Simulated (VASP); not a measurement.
# Ti2O (P-3m1) in VASP: single point with PBEsol

Aim: the single point of Ti2O with PBEsol.

Everything below comes from runs of VASP 6.6.1. Logs are shortened: lines on timing, memory, paths and dates and some standing lists are left out, and cuts for length are marked.

## (1) The cell of the first run

It takes space group P-3m1 (No. 164, trigonal). The conventional cell has a = 2.953 Å, b = 2.953 Å, c = 16.171 Å, α = 90.00°, β = 90.00°, γ = 120.00°. Within 2.8 Å of Ti (site symmetry 3m) lie 3 O at 2.11 Å. Ti (site symmetry 3m) has 3 O at 2.11 Å and 12 Ti at 2.82 to 3.01 Å within 3.1 Å. Within 3.1 Å of Ti (site symmetry 3m) lie 3 O at 2.11 Å and 12 Ti at 2.82 to 3.01 Å. O (site symmetry 3m) has 6 Ti at 2.11 Å within 2.8 Å. Within 2.8 Å of O (site symmetry -3m) lie 6 Ti at 2.11 Å.

## (2) Single point, PBEsol (the distance across one plane changed)

File INCAR:

```
SYSTEM = Ti2O
PREC = Accurate ; ENCUT = 520
EDIFF = 1E-6 ; ISMEAR = 0
SIGMA = 0.15 ; LREAL = .False.
LASPH = .True. ; NELM = 80
ALGO = Normal ; ISIF = 2
LWAVE = .False. ; LCHARG = .False.
GGA = PS ; NBANDS = 55
```

File KPOINTS:

```
Automatic mesh
0
Gamma
  18 18 4
  0 0 0
```

File POSCAR:

```
Ti2O
1.0
   -2.9529519808      0.0000000000      0.0000000000
   -1.4764759904     -2.5573314315      0.0000000000
    0.0000000000      0.0000000000     16.1712009733
Ti O
6 3
Direct
    0.6666666667      0.6666666667      0.8069696489
    0.6666666667      0.6666666667      0.2227540838
    0.6666666667      0.6666666667      0.5148618663
    0.3333333333      0.3333333333      0.0692952772
    0.3333333333      0.3333333333      0.3614030598
    0.3333333333      0.3333333333      0.6535108424
    0.0000000000      1.0000000000      0.7302402456
    0.0000000000      1.0000000000      0.1460246805
    0.0000000000      1.0000000000      0.4381324631
```

Potentials or basis: VASP PAW PBE potentials, release 64 (Ti_sv, O).

Run with:

```sh
$ cat potpaw_PBE.64/Ti_sv/POTCAR potpaw_PBE.64/O/POTCAR > POTCAR
$ mpirun -np 1 vasp_std > vasp.out
```

OUTCAR:

```text
SYSTEM = Ti2O
   PREC = Accurate
   ENCUT = 520
   EDIFF = 1E-6
   ISMEAR = 0
   LREAL = .False.
   LASPH = .True.
   NELM = 80
   ISIF = 2
   GGA = PS

 ion  position               nearest neighbor table
   1  0.667  0.667  0.807-   7 2.11   7 2.11   7 2.11
   2  0.667  0.667  0.223-   8 2.11   8 2.11   8 2.11   5 2.82   5 2.82   5 2.82
   3  0.667  0.667  0.515-   9 2.11   9 2.11   9 2.11   6 2.82   6 2.82   6 2.82
   4  0.333  0.333  0.069-   8 2.11   8 2.11   8 2.11
   5  0.333  0.333  0.361-   9 2.11   9 2.11   9 2.11   2 2.82   2 2.82   2 2.82
   6  0.333  0.333  0.654-   7 2.11   7 2.11   7 2.11   3 2.82   3 2.82   3 2.82
   7  0.000  0.000  0.730-   6 2.11   6 2.11   6 2.11   1 2.11   1 2.11   1 2.11
   8  0.000  0.000  0.146-   2 2.11   4 2.11   2 2.11   4 2.11   2 2.11   4 2.11
   9  0.000  0.000  0.438-   3 2.11   3 2.11   3 2.11   5 2.11   5 2.11   5 2.11

  LATTYP: Found a hexagonal cell.
 ALAT       =     2.9529519808
 C/A-ratio  =     5.4762830817

  Lattice vectors:

 A1 = (   1.4764759904,   2.5573314315,   0.0000000000)
 A2 = (  -2.9529519808,   0.0000000000,   0.0000000000)
 A3 = (   0.0000000000,   0.0000000000,  16.1712009733)

Analysis of symmetry for initial positions (statically):
=====================================================================
 Subroutine PRICEL returns:
 Original cell was already a primitive cell.

 Routine SETGRP: Setting up the symmetry group for a
 hexagonal supercell.

 Subroutine GETGRP returns: Found 12 space group operations
 (whereof  6 operations were pure point group operations)
 out of a pool of 24 trial point group operations.

The static configuration has the point symmetry C_3v.
 The point group associated with its full space group is D_3d.

Analysis of symmetry for dynamics (positions and initial velocities):
=====================================================================
 Subroutine PRICEL returns:
 Original cell was already a primitive cell.

 Routine SETGRP: Setting up the symmetry group for a
 hexagonal supercell.

 Subroutine GETGRP returns: Found 12 space group operations
 (whereof  6 operations were pure point group operations)
 out of a pool of 24 trial point group operations.

The dynamic configuration has the point symmetry C_3v.
 The point group associated with its full space group is D_3d.

 Subroutine INISYM returns: Found 12 space group operations
 (whereof  6 operations are pure point group operations),
 and found     1 'primitive' translations

----------------------------------------------------------------------------------------

                                     Primitive cell

  volume of cell :     122.1197

  direct lattice vectors                    reciprocal lattice vectors
    -2.952951981  0.000000000  0.000000000    -0.338644179  0.195516308  0.000000000
    -1.476475990 -2.557331432  0.000000000     0.000000000 -0.391032616  0.000000000
     0.000000000  0.000000000 16.171200973     0.000000000  0.000000000  0.061838326

  length of vectors
     2.952951981  2.952951981 16.171200973     0.391032616  0.391032616  0.061838326

  position of ions in fractional coordinates (direct lattice)
     0.666666667  0.666666667  0.806969649
     0.666666667  0.666666667  0.222754084
     0.666666667  0.666666667  0.514861866
     0.333333333  0.333333333  0.069295277
     0.333333333  0.333333333  0.361403060
     0.333333333  0.333333333  0.653510842
     0.000000000  0.000000000  0.730240246
     0.000000000  0.000000000  0.146024680
     0.000000000  0.000000000  0.438132463

  ion indices of the primitive-cell ions
   primitive index   ion index
                 1           1
                 2           2
                 3           3
                 4           4
                 5           5
                 6           6
                 7           7
                 8           8
                 9           9

----------------------------------------------------------------------------------------

 KPOINTS: Automatic mesh

Automatic generation of k-mesh.
 Grid dimensions read from file:
 generate k-points for:   18   18    4

 Generating k-lattice:

  Cartesian coordinates                     Fractional coordinates (reciprocal lattice)
    -0.018813566  0.010862017  0.000000000     0.055555556  0.000000000  0.000000000
     0.000000000 -0.021724034  0.000000000     0.000000000  0.055555556  0.000000000
     0.000000000  0.000000000  0.015459582     0.000000000  0.000000000  0.250000000

  Length of vectors
     0.021724034  0.021724034  0.015459582

  Shift w.r.t. Gamma in fractional coordinates (k-lattice)
     0.000000000  0.000000000  0.000000000

 Subroutine IBZKPT returns following result:
 ===========================================

 Found    138 irreducible k-points:

 Following reciprocal coordinates:
            Coordinates               Weight
  0.000000  0.000000  0.000000      1.000000
  0.055556  0.000000  0.000000      6.000000
  0.111111  0.000000  0.000000      6.000000
  0.166667  0.000000  0.000000      6.000000
  0.222222  0.000000  0.000000      6.000000
  0.277778 -0.000000  0.000000      6.000000
[... 16 lines left out ...]
  0.444444  0.111111  0.000000     12.000000
  0.500000  0.111111  0.000000     12.000000
 [... further k-points ...]
   k-points           NKPTS =    138   k-points in BZ     NKDIM =    138   number of bands    NBANDS=     55
   number of dos      NEDOS =    301   number of ions     NIONS =      9
   total plane-waves  NPLWV =  69120
   dimension x,y,z NGX =    24 NGY =   24 NGZ =  120
   dimension x,y,z NGXF=    48 NGYF=   48 NGZF=  240
   ions per type =               6   3
   NGX,Y,Z   is equivalent  to a cutoff of  13.51, 13.51, 12.34 a.u.
   NGXF,Y,Z  is equivalent  to a cutoff of  27.02, 27.02, 24.67 a.u.
 SYSTEM =  Ti2O
   PREC   = accura    normal or accurate (medium, high low for compatibility)
   ISTART =      0    job   : 0-new  1-cont  2-samecut
   ICHARG =      2    charge: 1-file 2-atom 10-const
   ISPIN  =      1    spin polarized calculation?
   LNONCOLLINEAR =      F non collinear calculations
   LSORBIT =      F    spin-orbit coupling
   LASPH  =      T    aspherical Exc in radial PAW
   ENCUT  =  520.0 eV  38.22 Ry    6.18 a.u.   5.49  5.49 30.07*2*pi/ulx,y,z
   NELM   =     80;   NELMIN=  2; NELMDL= -5     # of ELM steps
   EDIFF  = 0.1E-05   stopping-criterion for ELM
   LREAL  =      F    real-space projection
   EDIFFG = 0.1E-04   stopping-criterion for IOM
   NSW    =      0    number of steps for IOM
   IBRION =     -1    ionic relax: 0-MD 1-quasi-New 2-CG
   NFREE  =      0    steps in history (QN), initial steepest desc. (CG)
   ISIF   =      2    stress and relaxation
   ISYM   =      2    0-nonsym 1-usesym 2-fastsym
   POTIM  = 0.5000    time-step for ionic-motion
   TEBEG  =    0.0;   TEEND  =   0.0 temperature during run
   PSTRESS=    0.0 pullay stress
   NELECT =      90.0000    total number of electrons
   NUPDOWN=      -1.0000    fix difference up-down
   EMIN   =  10.00;   EMAX   =-10.00  energy-range for DOS
   EFERMI =   0.00;   METHOD = LEGACY
   ISMEAR =     0;   SIGMA  =   0.15  broadening in eV -4-tet -1-fermi 0-gaus
   EFERMI_NEDOS =   21; number of points for ismear=-14 and -15
   IALGO  =     38    algorithm
   IMIX   =      4    mixing-type and parameters
     AMIX     =   0.40;   BMIX     =  1.00
     AMIX_MAG =   1.60;   BMIX_MAG =  1.00
  volume/ion in A,a.u.               =      13.57        91.57
  Fermi-wavevector in a.u.,A,eV,Ry     =   1.478747  2.794426 29.751746  2.186692
  Thomas-Fermi vector in A             =   2.592990
   LORBIT       =      0    0 simple, 1 ext, 2 COOP (PROOUT), +10 PAW based schemes
   GGA     = PS    functional components
   LHFCALC =     F    Hartree Fock is set to
   AEXX    =    0.0000 exact exchange contribution
   IVDW    =     0    specifies the selected vdW correction
   LEPSILON=     F    determine dielectric tensor
   LRPA    =     F    only Hartree local field effects (RPA)
 non-spin polarized calculation
 Gauss-broadening in eV      SIGMA  =   0.15
  energy-cutoff  :      520.00
  volume of cell :      122.12
 maximum number of plane-waves:      3373
 NGX is ok and might be reduce to    24

 number of electron      89.9999992 magnetization

 Free energy of the ion-electron system (eV)
  ---------------------------------------------------
  ext. energy  EPLUGINS =         0.00000000
  ---------------------------------------------------
  free energy    TOTEN  =       -80.35746211 eV

  energy without entropy =      -80.27155001  energy(sigma->0) =      -80.31450606

 E-fermi :   8.3732     XC(G=0): -11.6831

 val. band max:        8.3726856360   @ k =  -0.4444   0.2778   0.5000
 cond. band min:       8.3738167112   @ k =   0.1667   0.0000   0.2500
 fundamental gap:      0.0011310751
 Fermi energy:         8.3731854784

 k-point     1 :       0.0000    0.0000    0.0000
  band No.  band energies     occupation
      1     -48.7641      2.00000
      2     -48.7640      2.00000
      3     -48.5500      2.00000
      4     -48.5374      2.00000
      5     -48.4613      2.00000
      6     -48.4208      2.00000
[... 47 lines left out ...]
     54       9.6569      0.00000
     55       9.6575      0.00000

 k-point     2 :       0.0556    0.0000    0.0000
  band No.  band energies     occupation
      1     -48.7618      2.00000
      2     -48.7617      2.00000
      3     -48.5471      2.00000
      4     -48.5349      2.00000
      5     -48.4594      2.00000
      6     -48.4193      2.00000
[... 47 lines left out ...]
     54       9.6278      0.00000
     55       9.6725      0.00000
[... 1216 lines left out ...]
     54      10.4210      0.00000
     55      10.4702      0.00000

 k-point    24 :       0.5000    0.1111    0.0000
  band No.  band energies     occupation
      1     -48.6872      2.00000
      2     -48.6872      2.00000
      3     -48.4501      2.00000
      4     -48.4492      2.00000
      5     -48.3950      2.00000
      6     -48.3793      2.00000
[... 47 lines left out ...]
     54      10.4606      0.00000
     55      10.6332      0.00000

 [... further k-points ...]

------------------------ aborting loop because EDIFF is reached ----------------------------------------

  FORCE on cell =-STRESS in cart. coord.  units (eV):
  Direction    XX          YY          ZZ          XY          YZ          ZX
  --------------------------------------------------------------------------------------
  -------------------------------------------------------------------------------------
  Total       -2.0170198     -2.0170198     -3.1242910      0.0000000      0.0000000      0.0000000
  in kB      -26.4627555    -26.4627555    -40.9898546      0.0000000      0.0000000      0.0000000
  external PRESSURE =     -31.3051218 kB  Pullay stress =       0.0000000 kB

 VOLUME and BASIS-vectors are now :
 -----------------------------------------------------------------------------
  energy-cutoff  :      520.00
  volume of cell :      122.12
      direct lattice vectors                 reciprocal lattice vectors
    -2.952951981  0.000000000  0.000000000    -0.338644179  0.195516308  0.000000000
    -1.476475990 -2.557331432  0.000000000     0.000000000 -0.391032616  0.000000000
     0.000000000  0.000000000 16.171200973     0.000000000  0.000000000  0.061838326

 POSITION                                       TOTAL-FORCE (eV/Angst)
 -----------------------------------------------------------------------------------
     -2.95295     -1.70489     13.04967        -0.000000     -0.000000      0.589687
     -2.95295     -1.70489      3.60220         0.000000      0.000000     -0.262672
     -2.95295     -1.70489      8.32593        -0.000000     -0.000000      0.008713
     -1.47648     -0.85244      1.12059        -0.000000      0.000000     -0.589687
     -1.47648     -0.85244      5.84432         0.000000      0.000000     -0.008713
     -1.47648     -0.85244     10.56806        -0.000000     -0.000000      0.262672
      0.00000      0.00000     11.80886        -0.000000      0.000000     -0.167068
      0.00000      0.00000      2.36139         0.000000      0.000000      0.167068
      0.00000      0.00000      7.08513         0.000000      0.000000      0.000000
 -----------------------------------------------------------------------------------
    total drift:                                0.000000      0.000000      0.000069

  FREE ENERGIE OF THE ION-ELECTRON SYSTEM (eV)
  ---------------------------------------------------
  free  energy   TOTEN  =       -80.3574621118 eV

  energy  without entropy=      -80.2715500118  energy(sigma->0) =      -80.31450606
```

Wall time 44 min (1 thread of Intel Xeon 8259CL, shared host); peak memory 0.72 GiB.

What came out:

| Quantity | Value |
| --- | --- |
| Free energy | -80.3575 eV |
| Pressure | -3.1 GPa |
| Largest force | 0.590 eV/Å |
| Band gap on the k mesh | zero (bands 45 and 46 overlap by 0.42 eV) |

Forces on the atoms (eV/Å):
```
Ti   0.000  0.000  0.590
Ti   0.000  0.000 -0.263
Ti   0.000  0.000  0.009
Ti   0.000  0.000 -0.590
Ti   0.000  0.000 -0.009
Ti   0.000  0.000  0.263
O    0.000  0.000 -0.167
O    0.000  0.000  0.167
O    0.000  0.000  0.000
```

Stress tensor (GPa, compression positive):
```
-2.65  0.00  0.00
 0.00 -2.65  0.00
 0.00  0.00 -4.10
```

Caveat: the cell differs from its parent crystal (the distance across one plane changed); the cell stands under tension; the PAW data sets were made with another functional, which shifts forces and pressure a little.
